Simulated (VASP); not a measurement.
A run of VASP 6.6.1 is set up as follows.

File POSCAR:

```
ZrS2
1.0
    3.6913830000      0.0000000000      0.0000000000
   -1.8456915000      3.1968314531      0.0000000000
    0.0000000000      0.0000000000      6.0410770000
Zr S
1 2
Direct
    0.0000000000      0.0000000000      0.0000000000
    0.6666666667      0.3333333333      0.7620900000
    0.3333333333      0.6666666667      0.2379100000
```

Contents of INCAR.step1:

```
SYSTEM = ZrS2
ALGO = Normal
EDIFF = 1E-5
ENCUT = 550
GGA = PE
GGA_COMPAT = .False.
ISMEAR = -1
LASPH = .True.
LCHARG = .False.
LREAL = .False.
LWAVE = .True.
NBANDS = 19
NELM = 120
PREC = Accurate
SIGMA = 0.02
```

Contents of INCAR.step2:

```
SYSTEM = ZrS2
ALGO = Normal
EDIFF = 1E-6
ENCUT = 550
GGA_COMPAT = .False.
ISIF = 2
ISMEAR = -1
ISTART = 1
LASPH = .True.
LCHARG = .True.
LELF = .True.
LMIXTAU = .True.
LREAL = .False.
LVHAR = .True.
LWAVE = .False.
METAGGA = R2SCAN
NBANDS = 19
NELM = 120
PREC = Accurate
SIGMA = 0.02
```

File KPOINTS:

```
k-points
0
Gamma
  4 4 2
  0 0 0
```

Potentials or basis: VASP PAW PBE potentials, release 64 (Zr_sv, S).

Run with:

```sh
$ cat potpaw_PBE.64/Zr_sv/POTCAR potpaw_PBE.64/S/POTCAR > POTCAR
$ cp INCAR.step1 INCAR
$ mpirun -np 1 vasp_std > vasp.out
$ cp INCAR.step2 INCAR
$ mpirun -np 1 vasp_std > vasp.out
```

Q: Estimate the largest force.

A: 0.036 eV/Å.

Q: What does it give for the pressure?

A: 0.3 GPa.

Q: Predict the band gap on the k mesh.

A: 1.37 eV (least direct gap 1.93 eV).

Forces on the atoms (eV/Å):
```
Zr   0.000  0.000  0.000
S    0.000  0.000  0.036
S    0.000  0.000 -0.036
```

Caveat: the k points lie up to 0.52 Å⁻¹ apart; the PAW data sets were made with another functional, which shifts forces and pressure a little. A k mesh can miss the band edges.

The r2SCAN single point behind this (3 atoms in its input) took 78 s of wall time on one MPI rank of Intel Xeon 8259CL. The host was shared with other jobs, which can slow a run.
